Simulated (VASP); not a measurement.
# InF (zincblende type) (F-43m) in VASP: further runs

Runs on InF (zincblende type). Level: PBEsol. Tasks: single point.

Program: VASP 6.6.1. These are calculated values, not measurements. Logs are shortened: lines on timing, memory, paths and dates and some standing lists are left out, and cuts for length are marked.

### Step 1. The cell of the first run

The structure is cubic, space group F-43m (No. 216). The conventional cell has a = 5.841 Å, b = 5.841 Å, c = 5.841 Å, α = 90.00°, β = 90.00°, γ = 90.00°. In (site symmetry -43m) has 4 F at 2.53 Å within 3.3 Å. Within 3.3 Å of F (site symmetry -43m) lie 4 In at 2.53 Å.

### Step 2. Single point, PBEsol (24.91 Å³/atom)

File POSCAR:

```
InF
1.0
    0.0000000000      2.9204503090      2.9204503090
    2.9204503090      0.0000000000      2.9204503090
    2.9204503090      2.9204503090      0.0000000000
In F
1 1
Direct
    0.0000000000      0.0000000000      0.0000000000
    0.2500000000      0.2500000000      0.2500000000
```

File INCAR.step1:

```
SYSTEM = InF
PREC = Accurate
ENCUT = 520
EDIFF = 1E-7
ISMEAR = -1
SIGMA = 0.08
LREAL = .FALSE.
LASPH = .TRUE.
NELM = 100
ALGO = Normal
ISIF = 2
LWAVE = .FALSE.
LCHARG = .TRUE.
GGA = PS
NBANDS = 17
```

File KPOINTS.step1:

```
regular mesh
0
G
  14 14 14
  0 0 0
```

File INCAR.step2:

```
SYSTEM = InF
PREC = Accurate
ENCUT = 520
EDIFF = 1E-7
ISMEAR = -5
SIGMA = 0.08
LREAL = .FALSE.
LASPH = .TRUE.
NELM = 100
ALGO = Normal
ISIF = 2
LWAVE = .FALSE.
LCHARG = .FALSE.
GGA = PS
LORBIT = 11
NEDOS = 1001
ICHARG = 11
```

File KPOINTS.step2:

```
regular mesh
0
G
  21 21 21
  0 0 0
```

Potentials or basis: VASP PAW PBE potentials, release 64 (In_d, F).

The run is started by

```console
$ cat potpaw_PBE.64/In_d/POTCAR potpaw_PBE.64/F/POTCAR > POTCAR
$ cp INCAR.step1 INCAR
$ cp KPOINTS.step1 KPOINTS
$ mpirun -np 1 vasp_std > vasp.out
$ cp INCAR.step2 INCAR
$ cp KPOINTS.step2 KPOINTS
$ mpirun -np 1 vasp_std > vasp.out
```

OUTCAR:

```text
SYSTEM = InF
   PREC = Accurate
   ENCUT = 520
   EDIFF = 1E-7
   ISMEAR = -5
   LREAL = .FALSE.
   LASPH = .TRUE.
   NELM = 100
   ISIF = 2
   GGA = PS
   LORBIT = 11
   ICHARG = 11

 ion  position               nearest neighbor table
   1  0.000  0.000  0.000-   2 2.53   2 2.53   2 2.53   2 2.53
   2  0.250  0.250  0.250-   1 2.53   1 2.53   1 2.53   1 2.53

  LATTYP: Found a face centered cubic cell.
 ALAT       =     5.8409006180

  Lattice vectors:

 A1 = (   0.0000000000,   2.9204503090,   2.9204503090)
 A2 = (   2.9204503090,   0.0000000000,   2.9204503090)
 A3 = (   2.9204503090,   2.9204503090,   0.0000000000)

Analysis of symmetry for initial positions (statically):
=====================================================================
 Subroutine PRICEL returns:
 Original cell was already a primitive cell.

 Routine SETGRP: Setting up the symmetry group for a
 face centered cubic supercell.

 Subroutine GETGRP returns: Found 24 space group operations
 (whereof 24 operations were pure point group operations)
 out of a pool of 48 trial point group operations.

The static configuration has the point symmetry T_d .

Analysis of symmetry for dynamics (positions and initial velocities):
=====================================================================
 Subroutine PRICEL returns:
 Original cell was already a primitive cell.

 Routine SETGRP: Setting up the symmetry group for a
 face centered cubic supercell.

 Subroutine GETGRP returns: Found 24 space group operations
 (whereof 24 operations were pure point group operations)
 out of a pool of 48 trial point group operations.

The dynamic configuration has the point symmetry T_d .

 Subroutine INISYM returns: Found 24 space group operations
 (whereof 24 operations are pure point group operations),
 and found     1 'primitive' translations

----------------------------------------------------------------------------------------

                                     Primitive cell

  volume of cell :      49.8172

  direct lattice vectors                    reciprocal lattice vectors
     0.000000000  2.920450309  2.920450309    -0.171206474  0.171206474  0.171206474
     2.920450309  0.000000000  2.920450309     0.171206474 -0.171206474  0.171206474
     2.920450309  2.920450309  0.000000000     0.171206474  0.171206474 -0.171206474

  length of vectors
     4.130140435  4.130140435  4.130140435     0.296538312  0.296538312  0.296538312

  position of ions in fractional coordinates (direct lattice)
     0.000000000  0.000000000  0.000000000
     0.250000000  0.250000000  0.250000000

  ion indices of the primitive-cell ions
   primitive index   ion index
                 1           1
                 2           2

----------------------------------------------------------------------------------------

 KPOINTS: regular mesh

Automatic generation of k-mesh.
 Grid dimensions read from file:
 generate k-points for:   21   21   21

 Generating k-lattice:

  Cartesian coordinates                     Fractional coordinates (reciprocal lattice)
    -0.008152689  0.008152689  0.008152689     0.047619048  0.000000000  0.000000000
     0.008152689 -0.008152689  0.008152689     0.000000000  0.047619048  0.000000000
     0.008152689  0.008152689 -0.008152689     0.000000000  0.000000000  0.047619048

  Length of vectors
     0.014120872  0.014120872  0.014120872

  Shift w.r.t. Gamma in fractional coordinates (k-lattice)
     0.000000000  0.000000000  0.000000000

 TETIRR: Found   1276 inequivalent tetrahedra from    55566

 Subroutine IBZKPT returns following result:
 ===========================================

 Found    286 irreducible k-points:

 Following reciprocal coordinates:
            Coordinates               Weight
  0.000000  0.000000  0.000000      1.000000
  0.047619  0.000000  0.000000      8.000000
  0.095238  0.000000  0.000000      8.000000
  0.142857  0.000000  0.000000      8.000000
  0.190476  0.000000  0.000000      8.000000
  0.238095  0.000000  0.000000      8.000000
[... 16 lines left out ...]
 -0.428571  0.047619  0.000000     24.000000
 -0.380952  0.047619  0.000000     24.000000
 [... further k-points ...]
   k-points           NKPTS =    286   k-points in BZ     NKDIM =    286   number of bands    NBANDS=     14
   number of dos      NEDOS =   1001   number of ions     NIONS =      2
   total plane-waves  NPLWV =  32768
   dimension x,y,z NGX =    32 NGY =   32 NGZ =   32
   dimension x,y,z NGXF=    64 NGYF=   64 NGZF=   64
   ions per type =               1   1
   NGX,Y,Z   is equivalent  to a cutoff of  12.88, 12.88, 12.88 a.u.
   NGXF,Y,Z  is equivalent  to a cutoff of  25.76, 25.76, 25.76 a.u.
 SYSTEM =  InF
   PREC   = accura    normal or accurate (medium, high low for compatibility)
   ISTART =      0    job   : 0-new  1-cont  2-samecut
   ICHARG =     11    charge: 1-file 2-atom 10-const
   ISPIN  =      1    spin polarized calculation?
   LNONCOLLINEAR =      F non collinear calculations
   LSORBIT =      F    spin-orbit coupling
   LASPH  =      T    aspherical Exc in radial PAW
   ENCUT  =  520.0 eV  38.22 Ry    6.18 a.u.   7.68  7.68  7.68*2*pi/ulx,y,z
   NELM   =    100;   NELMIN=  2; NELMDL=  0     # of ELM steps
   EDIFF  = 0.1E-06   stopping-criterion for ELM
   LREAL  =      F    real-space projection
   EDIFFG = 0.1E-05   stopping-criterion for IOM
   NSW    =      0    number of steps for IOM
   IBRION =     -1    ionic relax: 0-MD 1-quasi-New 2-CG
   NFREE  =      0    steps in history (QN), initial steepest desc. (CG)
   ISIF   =      2    stress and relaxation
   ISYM   =      2    0-nonsym 1-usesym 2-fastsym
   POTIM  = 0.5000    time-step for ionic-motion
   TEBEG  =    0.0;   TEEND  =   0.0 temperature during run
   PSTRESS=    0.0 pullay stress
   NELECT =      20.0000    total number of electrons
   NUPDOWN=      -1.0000    fix difference up-down
   EMIN   =  10.00;   EMAX   =-10.00  energy-range for DOS
   EFERMI =   0.00;   METHOD = LEGACY
   ISMEAR =    -5;   SIGMA  =   0.08  broadening in eV -4-tet -1-fermi 0-gaus
   EFERMI_NEDOS =   21; number of points for ismear=-14 and -15
   IALGO  =     38    algorithm
   IMIX   =      4    mixing-type and parameters
     AMIX     =   0.40;   BMIX     =  1.00
     AMIX_MAG =   1.60;   BMIX_MAG =  1.00
  volume/ion in A,a.u.               =      24.91       168.09
  Fermi-wavevector in a.u.,A,eV,Ry     =   1.207698  2.282218 19.844566  1.458534
  Thomas-Fermi vector in A             =   2.343328
   LORBIT       =     11    0 simple, 1 ext, 2 COOP (PROOUT), +10 PAW based schemes
   GGA     = PS    functional components
   LHFCALC =     F    Hartree Fock is set to
   AEXX    =    0.0000 exact exchange contribution
   IVDW    =     0    specifies the selected vdW correction
   LEPSILON=     F    determine dielectric tensor
   LRPA    =     F    only Hartree local field effects (RPA)
 non-spin polarized calculation
 Fermi weights with tetrahedron method with Bloechl corrections
  energy-cutoff  :      520.00
  volume of cell :       49.82
 maximum number of plane-waves:      1363

 number of electron      19.9999996 magnetization

 Free energy of the ion-electron system (eV)
  ---------------------------------------------------
  ext. energy  EPLUGINS =         0.00000000
  ---------------------------------------------------
  free energy    TOTEN  =        -7.77935778 eV

  energy without entropy =       -7.77935778  energy(sigma->0) =       -7.77935778

 E-fermi :   2.3602     XC(G=0):  -8.4771

 val. band max:        2.3439698138   @ k =  -0.4762   0.4762   0.0000
 cond. band min:       3.7815606864   @ k =  -0.4762   0.4762   0.0000
 fundamental gap:      1.4375908726
 Fermi energy:         2.3601941379

 k-point     1 :       0.0000    0.0000    0.0000
  band No.  band energies     occupation
      1     -20.0900      2.00000
      2     -11.1267      2.00000
      3     -11.1267      2.00000
      4     -11.1267      2.00000
      5     -11.0608      2.00000
      6     -11.0608      2.00000
      7      -1.8945      2.00000
      8      -1.6142      2.00000
      9      -1.6142      2.00000
     10      -1.6142      2.00000
     11       8.7976      0.00000
     12       8.7976      0.00000
     13       8.7976      0.00000
     14      12.2094      0.00000

 k-point     2 :       0.0476    0.0000    0.0000
  band No.  band energies     occupation
      1     -20.0894      2.00000
      2     -11.1258      2.00000
      3     -11.1258      2.00000
      4     -11.1246      2.00000
      5     -11.0608      2.00000
      6     -11.0608      2.00000
      7      -2.0439      2.00000
      8      -1.6178      2.00000
      9      -1.6178      2.00000
     10      -1.4457      2.00000
     11       8.6012      0.00000
     12       8.7957      0.00000
     13       8.7957      0.00000
     14      12.3804      0.00000

 k-point     3 :       0.0952    0.0000    0.0000
  band No.  band energies     occupation
      1     -20.0874      2.00000
      2     -11.1233      2.00000
      3     -11.1233      2.00000
      4     -11.1184      2.00000
      5     -11.0608      2.00000
      6     -11.0608      2.00000
      7      -2.2622      2.00000
      8      -1.6285      2.00000
      9      -1.6285      2.00000
     10      -1.1702      2.00000
     11       8.1193      0.00000
     12       8.7893      0.00000
     13       8.7893      0.00000
     14      12.7107      0.00000
[... 324 lines left out ...]
 k-point    23 :      -0.4286    0.0476    0.0000
  band No.  band energies     occupation
      1     -20.0616      2.00000
      2     -11.1075      2.00000
      3     -11.1067      2.00000
      4     -11.0419      2.00000
      5     -11.0414      2.00000
      6     -11.0210      2.00000
      7      -3.2646      2.00000
      8      -1.8008      2.00000
      9      -1.7706      2.00000
     10       1.0872      2.00000
     11       4.2724      0.00000
     12       8.3924      0.00000
     13       8.6082      0.00000
     14      11.9160      0.00000

 k-point    24 :      -0.3810    0.0476    0.0000
  band No.  band energies     occupation
      1     -20.0636      2.00000
      2     -11.1072      2.00000
      3     -11.1068      2.00000
      4     -11.0457      2.00000
      5     -11.0440      2.00000
      6     -11.0288      2.00000
      7      -3.2123      2.00000
      8      -1.7929      2.00000
      9      -1.7552      2.00000
     10       0.8722      2.00000
     11       4.5689      0.00000
     12       8.3956      0.00000
     13       8.6557      0.00000
     14      11.9710      0.00000

 [... further k-points ...]
[... 5 lines left out ...]
  --------------------------------------------------------------------------------------
  -------------------------------------------------------------------------------------
  Total       -0.0302251     -0.0302251     -0.0302251      0.0000000      0.0000000      0.0000000
  in kB       -0.9720745     -0.9720745     -0.9720745      0.0000000      0.0000000      0.0000000
  external PRESSURE =      -0.9720745 kB  Pullay stress =       0.0000000 kB

 VOLUME and BASIS-vectors are now :
 -----------------------------------------------------------------------------
  energy-cutoff  :      520.00
  volume of cell :       49.82
      direct lattice vectors                 reciprocal lattice vectors
     0.000000000  2.920450309  2.920450309    -0.171206474  0.171206474  0.171206474
     2.920450309  0.000000000  2.920450309     0.171206474 -0.171206474  0.171206474
     2.920450309  2.920450309  0.000000000     0.171206474  0.171206474 -0.171206474

 POSITION                                       TOTAL-FORCE (eV/Angst)
 -----------------------------------------------------------------------------------
      0.00000      0.00000      0.00000         0.000000      0.000000     -0.000000
      1.46023      1.46023      1.46023        -0.000000     -0.000000      0.000000
 -----------------------------------------------------------------------------------
    total drift:                               -0.000000     -0.000000      0.000000

  FREE ENERGIE OF THE ION-ELECTRON SYSTEM (eV)
  ---------------------------------------------------
  free  energy   TOTEN  =        -7.7793577803 eV

  energy  without entropy=       -7.7793577803  energy(sigma->0) =       -7.77935778

 total charge

# of ion       s       p       d       tot
------------------------------------------
    1        1.155   0.177   9.862  11.194
    2        1.751   4.275   0.000   6.026
--------------------------------------------------
tot          2.906   4.452   9.862  17.219
```

Wall time 71 s (1 thread of Intel Xeon 8481C, shared host); peak memory 0.33 GiB.

Results:

```
Valence electrons inside the program's atomic spheres : In 11.19; F 6.03
```

Caveat: the PAW data sets were made with another functional, which shifts forces and pressure a little; spin-orbit coupling is left out, which moves the levels of the heavy elements.

### Step 3. Single point, PBEsol (9.96 Å³/atom)

This run uses another cell than the first one, of 9.96 Å³/atom.

File POSCAR:

```
InF
1.0
    0.0000000000      2.1518061857      2.1518061857
    2.1518061857      0.0000000000      2.1518061857
    2.1518061857      2.1518061857      0.0000000000
In F
1 1
Direct
    0.0000000000      0.0000000000      0.0000000000
    0.2500000000      0.2500000000      0.2500000000
```

File INCAR.step1:

```
ALGO = Normal
EDIFF = 1E-6
ENCUT = 520
GGA = PS
ISIF = 2
ISMEAR = -1
LASPH = True
LCHARG = True
LREAL = False
LWAVE = False
NBANDS = 17
NELM = 60
PREC = Accurate
SIGMA = 0.08
```

File KPOINTS.step1:

```
k-points
0
Gamma
  14 14 14
```

File INCAR.step2:

```
ALGO = Normal
EDIFF = 1E-6
ENCUT = 520
GGA = PS
ICHARG = 11
ISIF = 2
ISMEAR = -5
LASPH = True
LCHARG = False
LORBIT = 11
LREAL = False
LWAVE = False
NBANDS = 17
NEDOS = 1001
NELM = 60
PREC = Accurate
SIGMA = 0.08
```

File KPOINTS.step2:

```
k-points
0
Gamma
  21 21 21
```

Potentials or basis: VASP PAW PBE potentials, release 64 (In_d, F).

The run is started by

```console
$ cat potpaw_PBE.64/In_d/POTCAR potpaw_PBE.64/F/POTCAR > POTCAR
$ cp INCAR.step1 INCAR
$ cp KPOINTS.step1 KPOINTS
$ mpirun -np 1 vasp_std > vasp.out
$ cp INCAR.step2 INCAR
$ cp KPOINTS.step2 KPOINTS
$ mpirun -np 1 vasp_std > vasp.out
```

Wall time 53 s (1 thread of Intel Xeon 8481C, shared host); peak memory 0.21 GiB.

The run converged. Its results:

```
Valence electrons inside the program's atomic spheres : In 12.23; F 6.36
```

Levels at points of the mesh, in eV from the Fermi level:
```csv
k point,band 6,band 7,band 8,band 9,band 10,band 11,band 12,band 13,band 14,band 15
"(0.00, 0.00, 0.00)",-17.02,-9.44,-9.44,-9.44,-8.59,8.69,8.69,8.69,14.73,15.31
```

Caveat: the PAW data sets were made with another functional, which shifts forces and pressure a little; spin-orbit coupling is left out, which moves the levels of the heavy elements.

### Step 4. Single point, PBEsol (21.17 Å³/atom)

This run uses another cell than the first one, of 21.17 Å³/atom.

File POSCAR:

```
InF
1.0
    0.0000000000      2.7664498160      2.7664498160
    2.7664498160      0.0000000000      2.7664498160
    2.7664498160      2.7664498160      0.0000000000
In F
1 1
Direct
    0.0000000000      0.0000000000      0.0000000000
    0.2500000000      0.2500000000      0.2500000000
```

File INCAR.step1:

```
PREC     = Accurate       # precision mode
ENCUT    = 520            # plane-wave cutoff, eV
EDIFF    = 1E-6           # SCF threshold, eV
ISMEAR   = -1             # smearing method
SIGMA    = 0.08           # smearing width, eV
LREAL    = False          # projectors in reciprocal space
LASPH    = True           # aspherical terms in the spheres
NELM     = 80             # most SCF steps
ALGO     = Normal         # electronic algorithm
ISIF     = 2              # what is computed and relaxed
LWAVE    = False          # write WAVECAR
LCHARG   = True           # write CHGCAR
GGA      = PS             # functional
NBANDS   = 17             # bands
```

File KPOINTS.step1:

```
regular mesh
0
Gamma
  14 14 14
```

File INCAR.step2:

```
PREC     = Accurate       # precision mode
ENCUT    = 520            # plane-wave cutoff, eV
EDIFF    = 1E-6           # SCF threshold, eV
ISMEAR   = -5             # smearing method
SIGMA    = 0.08           # smearing width, eV
LREAL    = False          # projectors in reciprocal space
LASPH    = True           # aspherical terms in the spheres
NELM     = 80             # most SCF steps
ALGO     = Normal         # electronic algorithm
ISIF     = 2              # what is computed and relaxed
LWAVE    = False          # write WAVECAR
LCHARG   = False          # write CHGCAR
GGA      = PS             # functional
LORBIT   = 11             # projections on sites
NEDOS    = 2001           # points of the DOS
ICHARG   = 11             # starting density
```

File KPOINTS.step2:

```
regular mesh
0
Gamma
  21 21 21
```

The run is started by

```console
$ cat potpaw_PBE.64/In_d/POTCAR potpaw_PBE.64/F/POTCAR > POTCAR
$ cp INCAR.step1 INCAR
$ cp KPOINTS.step1 KPOINTS
$ mpirun -np 1 vasp_std > vasp.out
$ cp INCAR.step2 INCAR
$ cp KPOINTS.step2 KPOINTS
$ mpirun -np 1 vasp_std > vasp.out
```

Run time: 2.8 min. Hardware: 1 thread of Intel Xeon (Emerald Rapids), shared host; peak memory 0.3 GiB.

Results (log left out):

| Item | Value |
| --- | --- |
| Valence electrons inside the program's atomic spheres | In 11.25; F 6.05 |

Levels at points of the mesh, in eV from the valence-band top:
| k point | band 8 | band 9 | band 10 | band 11 | band 12 | band 13 |
| --- | --- | --- | --- | --- | --- | --- |
| (0.00, 0.00, 0.00) | -5.21 | -5.21 | -5.14 | 6.58 | 6.58 | 6.58 |

Caveat: the PAW data sets were made with another functional, which shifts forces and pressure a little; spin-orbit coupling is left out, which moves the levels of the heavy elements.
